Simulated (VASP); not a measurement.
# Ag (Fm-3m) in VASP: a series of runs, part 2 of 2

VASP 6.6.1.

**3. Single point, PBE+D3(BJ)**

This run uses another cell than the first one, of 16.90 Å³/atom.

Input file INCAR:

```
SYSTEM = Ag
PREC = Accurate ; ENCUT = 500
EDIFF = 1E-6 ; ISMEAR = 0
SIGMA = 0.1 ; LREAL = .FALSE.
LASPH = .TRUE. ; NELM = 120
ALGO = Normal ; ISIF = 2
LWAVE = .FALSE. ; LCHARG = .FALSE.
GGA = PE ; IVDW = 12
NBANDS = 12 ; GGA_COMPAT = .FALSE.
```

Input file KPOINTS:

```
Automatic mesh
0
G
  18 18 18
  0 0 0
```

Input file POSCAR:

```
Ag
1.0
    0.0000000000      2.0369615809      2.0369615809
    2.0369615809      0.0000000000      2.0369615809
    2.0369615809      2.0369615809      0.0000000000
Ag
1
Direct
    0.0000000000      0.0000000000      0.0000000000
```

Potentials or basis: VASP PAW PBE potentials, release 64 (Ag).

Started as:

```console
cat potpaw_PBE.64/Ag/POTCAR > POTCAR
mpirun -np 1 vasp_std > vasp.out
```

OUTCAR:

```text
SYSTEM = Ag
   PREC = Accurate
   ENCUT = 500
   EDIFF = 1E-6
   ISMEAR = 0
   LREAL = .FALSE.
   LASPH = .TRUE.
   NELM = 120
   ISIF = 2
   GGA = PE
   IVDW = 12
 IVDW          = 12

 ion  position               nearest neighbor table
   1  0.000  0.000  0.000-

  LATTYP: Found a face centered cubic cell.
 ALAT       =     4.0739231618

  Lattice vectors:

 A1 = (   0.0000000000,   2.0369615809,   2.0369615809)
 A2 = (   2.0369615809,   0.0000000000,   2.0369615809)
 A3 = (   2.0369615809,   2.0369615809,   0.0000000000)

Analysis of symmetry for initial positions (statically):
=====================================================================
 Subroutine PRICEL returns:
 Original cell was already a primitive cell.

 Routine SETGRP: Setting up the symmetry group for a
 face centered cubic supercell.

 Subroutine GETGRP returns: Found 48 space group operations
 (whereof 48 operations were pure point group operations)
 out of a pool of 48 trial point group operations.

The static configuration has the point symmetry O_h .

Analysis of symmetry for dynamics (positions and initial velocities):
=====================================================================
 Subroutine PRICEL returns:
 Original cell was already a primitive cell.

 Routine SETGRP: Setting up the symmetry group for a
 face centered cubic supercell.

 Subroutine GETGRP returns: Found 48 space group operations
 (whereof 48 operations were pure point group operations)
 out of a pool of 48 trial point group operations.

The dynamic configuration has the point symmetry O_h .

 Subroutine INISYM returns: Found 48 space group operations
 (whereof 48 operations are pure point group operations),
 and found     1 'primitive' translations

----------------------------------------------------------------------------------------

                                     Primitive cell

  volume of cell :      16.9036

  direct lattice vectors                    reciprocal lattice vectors
     0.000000000  2.036961581  2.036961581    -0.245463638  0.245463638  0.245463638
     2.036961581  0.000000000  2.036961581     0.245463638 -0.245463638  0.245463638
     2.036961581  2.036961581  0.000000000     0.245463638  0.245463638 -0.245463638

  length of vectors
     2.880698694  2.880698694  2.880698694     0.425155492  0.425155492  0.425155492

  position of ions in fractional coordinates (direct lattice)
     0.000000000  0.000000000  0.000000000

  ion indices of the primitive-cell ions
   primitive index   ion index
                 1           1

----------------------------------------------------------------------------------------

 KPOINTS: Automatic mesh

Automatic generation of k-mesh.
 Grid dimensions read from file:
 generate k-points for:   18   18   18

 Generating k-lattice:

  Cartesian coordinates                     Fractional coordinates (reciprocal lattice)
    -0.013636869  0.013636869  0.013636869     0.055555556  0.000000000  0.000000000
     0.013636869 -0.013636869  0.013636869     0.000000000  0.055555556  0.000000000
     0.013636869  0.013636869 -0.013636869     0.000000000  0.000000000  0.055555556

  Length of vectors
     0.023619750  0.023619750  0.023619750

  Shift w.r.t. Gamma in fractional coordinates (k-lattice)
     0.000000000  0.000000000  0.000000000

 Subroutine IBZKPT returns following result:
 ===========================================

 Found    195 irreducible k-points:

 Following reciprocal coordinates:
            Coordinates               Weight
  0.000000  0.000000  0.000000      1.000000
  0.055556  0.000000  0.000000      8.000000
  0.111111  0.000000  0.000000      8.000000
  0.166667  0.000000  0.000000      8.000000
  0.222222  0.000000  0.000000      8.000000
  0.277778  0.000000  0.000000      8.000000
[... 16 lines left out ...]
 -0.277778  0.055556  0.000000     24.000000
 -0.222222  0.055556  0.000000     24.000000
 [... further k-points ...]
   k-points           NKPTS =    195   k-points in BZ     NKDIM =    195   number of bands    NBANDS=     12
   number of dos      NEDOS =    301   number of ions     NIONS =      1
   total plane-waves  NPLWV =  13824
   dimension x,y,z NGX =    24 NGY =   24 NGZ =   24
   dimension x,y,z NGXF=    48 NGYF=   48 NGZF=   48
   ions per type =               1
   NGX,Y,Z   is equivalent  to a cutoff of  13.85, 13.85, 13.85 a.u.
   NGXF,Y,Z  is equivalent  to a cutoff of  27.70, 27.70, 27.70 a.u.
 SYSTEM =  Ag
   PREC   = accura    normal or accurate (medium, high low for compatibility)
   ISTART =      0    job   : 0-new  1-cont  2-samecut
   ICHARG =      2    charge: 1-file 2-atom 10-const
   ISPIN  =      1    spin polarized calculation?
   LNONCOLLINEAR =      F non collinear calculations
   LSORBIT =      F    spin-orbit coupling
   LASPH  =      T    aspherical Exc in radial PAW
   ENCUT  =  500.0 eV  36.75 Ry    6.06 a.u.   5.25  5.25  5.25*2*pi/ulx,y,z
   NELM   =    120;   NELMIN=  2; NELMDL= -5     # of ELM steps
   EDIFF  = 0.1E-05   stopping-criterion for ELM
   LREAL  =      F    real-space projection
   EDIFFG = 0.1E-04   stopping-criterion for IOM
   NSW    =      0    number of steps for IOM
   IBRION =     -1    ionic relax: 0-MD 1-quasi-New 2-CG
   NFREE  =      0    steps in history (QN), initial steepest desc. (CG)
   ISIF   =      2    stress and relaxation
   ISYM   =      2    0-nonsym 1-usesym 2-fastsym
   POTIM  = 0.5000    time-step for ionic-motion
   TEBEG  =    0.0;   TEEND  =   0.0 temperature during run
   PSTRESS=    0.0 pullay stress
   NELECT =      11.0000    total number of electrons
   NUPDOWN=      -1.0000    fix difference up-down
   EMIN   =  10.00;   EMAX   =-10.00  energy-range for DOS
   EFERMI =   0.00;   METHOD = LEGACY
   ISMEAR =     0;   SIGMA  =   0.10  broadening in eV -4-tet -1-fermi 0-gaus
   EFERMI_NEDOS =   21; number of points for ismear=-14 and -15
   IALGO  =     38    algorithm
   IMIX   =      4    mixing-type and parameters
     AMIX     =   0.40;   BMIX     =  1.00
     AMIX_MAG =   1.60;   BMIX_MAG =  1.00
  volume/ion in A,a.u.               =      16.90       114.07
  Fermi-wavevector in a.u.,A,eV,Ry     =   1.418664  2.680886 27.383189  2.012608
  Thomas-Fermi vector in A             =   2.539766
   LORBIT       =      0    0 simple, 1 ext, 2 COOP (PROOUT), +10 PAW based schemes
   GGA     = PE    functional components
   LHFCALC =     F    Hartree Fock is set to
   AEXX    =    0.0000 exact exchange contribution
   IVDW    =    12    specifies the selected vdW correction
   LEPSILON=     F    determine dielectric tensor
   LRPA    =     F    only Hartree local field effects (RPA)
 non-spin polarized calculation
 Gauss-broadening in eV      SIGMA  =   0.10
  energy-cutoff  :      500.00
  volume of cell :       16.90
 maximum number of plane-waves:       444
 NGX is ok and might be reduce to    24

 number of electron      10.9999999 magnetization

 Free energy of the ion-electron system (eV)
  ---------------------------------------------------
  ext. energy  EPLUGINS =         0.00000000
  ---------------------------------------------------
  free energy    TOTEN  =        -2.70546468 eV

  energy without entropy =       -2.70449018  energy(sigma->0) =       -2.70497743

 E-fermi :   8.5225     XC(G=0): -12.2615

 val. band max:        8.4845113526   @ k =   0.5000   0.1667   0.0556
 cond. band min:       8.6615630643   @ k =   0.5000   0.3333   0.1111
 fundamental gap:      0.1770517117
 Fermi energy:         8.5224514341

 k-point     1 :       0.0000    0.0000    0.0000
  band No.  band energies     occupation
      1       0.7194      2.00000
      2       3.7137      2.00000
      3       3.7137      2.00000
      4       3.7137      2.00000
      5       4.7637      2.00000
      6       4.7637      2.00000
      7      24.5944      0.00000
      8      28.2241      0.00000
      9      28.2241      0.00000
     10      28.2241      0.00000
     11      33.0515      0.00000
     12      34.2511      0.00000
[... 331 lines left out ...]
 k-point    24 :      -0.2222    0.0556    0.0000
  band No.  band energies     occupation
      1       2.1408      2.00000
      2       3.7214      2.00000
      3       3.9615      2.00000
      4       3.9804      2.00000
      5       4.7147      2.00000
      6       5.0866      2.00000
      7      20.1848      0.00000
      8      24.8389      0.00000
      9      27.2799      0.00000
     10      29.8777      0.00000
     11      30.4022      0.00000
     12      31.4178      0.00000

 [... further k-points ...]

------------------------ aborting loop because EDIFF is reached ----------------------------------------

 Edisp (eV)   -0.59420

 E8    (eV) :    -0.2597

  FORCE on cell =-STRESS in cart. coord.  units (eV):
  Direction    XX          YY          ZZ          XY          YZ          ZX
  --------------------------------------------------------------------------------------
  -------------------------------------------------------------------------------------
  Total      -0.02078    -0.02078    -0.02078     0.00000    -0.00000     0.00000
  in kB      -1.96950    -1.96950    -1.96950     0.00000    -0.00000     0.00000
  external pressure =       -1.97 kB  Pullay stress =        0.00 kB

 VOLUME and BASIS-vectors are now :
 -----------------------------------------------------------------------------
  energy-cutoff  :      500.00
  volume of cell :       16.90
      direct lattice vectors                 reciprocal lattice vectors
     0.000000000  2.036961581  2.036961581    -0.245463638  0.245463638  0.245463638
     2.036961581  0.000000000  2.036961581     0.245463638 -0.245463638  0.245463638
     2.036961581  2.036961581  0.000000000     0.245463638  0.245463638 -0.245463638

 POSITION                                       TOTAL-FORCE (eV/Angst)
 -----------------------------------------------------------------------------------
      0.00000      0.00000      0.00000         0.000000      0.000000      0.000000
 -----------------------------------------------------------------------------------
    total drift:                                0.000000      0.000000      0.000000

  FREE ENERGIE OF THE ION-ELECTRON SYSTEM (eV)
  ---------------------------------------------------
  free  energy   TOTEN  =        -3.2996599999 eV

  energy  without entropy=       -3.2986855055  energy(sigma->0) =       -3.29917275
```

OSZICAR:

```text
N       E                     dE             d eps       ncg     rms          rms(c)
DAV:   1     0.508521710060E+02    0.50852E+02   -0.53721E+03  4736   0.802E+02
DAV:   2    -0.216654717525E+01   -0.53019E+02   -0.50193E+02  5440   0.192E+02
DAV:   3    -0.296007831740E+01   -0.79353E+00   -0.79298E+00  5516   0.249E+01
DAV:   4    -0.296241398498E+01   -0.23357E-02   -0.23356E-02  5448   0.141E+00
DAV:   5    -0.296243190283E+01   -0.17918E-04   -0.17918E-04  5532   0.110E-01    0.536E+00
DAV:   6    -0.271731881461E+01    0.24511E+00   -0.94357E-01  5116   0.873E+00    0.344E+00
DAV:   7    -0.270847062482E+01    0.88482E-02   -0.11426E-02  5464   0.100E+00    0.193E+00
DAV:   8    -0.270545380428E+01    0.30168E-02   -0.69412E-04  5256   0.191E-01    0.974E-02
DAV:   9    -0.270545982009E+01   -0.60158E-05   -0.92341E-06  5468   0.235E-02    0.266E-02
DAV:  10    -0.270546518015E+01   -0.53601E-05   -0.41799E-06  5344   0.190E-02    0.632E-03
DAV:  11    -0.270546467614E+01    0.50402E-06   -0.10004E-07  2928   0.270E-03
   1 F= -.32996600E+01 E0= -.32991728E+01  d E =-.974494E-03
```

stdout:

```text
POSCAR found type information on POSCAR Ag
 POSCAR found :  1 types and       1 ions
 scaLAPACK will be used
 LDA part: xc-table for (Slater+PW92), standard interpolation
 POSCAR, INCAR and KPOINTS ok, starting setup
 FFT: planning ... GRIDC
 FFT: planning ... GRID_SOFT
 FFT: planning ... GRID
 WAVECAR not read
 entering main loop
```

Run time: 17 s. Hardware: 1 thread of Intel Xeon 8481C, shared host; peak memory 0.18 GiB.

What came out:

| Property | Result |
| --- | --- |
| Free energy | -3.2997 eV |
| Pressure | -0.2 GPa |
| Band gap on the k mesh | zero (an odd number of electrons rules out a gap without spin polarisation) |
| Dispersion energy per atom | -0.594 eV |

Levels at points of the mesh, in eV from the Fermi level:
```csv
k point,band 3,band 4,band 5,band 6,band 7,band 8,band 9,band 10
"(0.00, 0.00, 0.00)",-4.81,-4.81,-3.76,-3.76,16.07,19.70,19.70,19.70
"(0.50, 0.00, 0.00)",-4.83,-2.95,-2.95,-0.39,3.68,15.31,17.99,17.99
"(0.50, 0.50, 0.00)",-2.98,-2.74,-2.74,1.63,6.84,10.74,10.74,17.32
```

The gap in the log of VASP goes by the Fermi energy; the results here count the filled bands.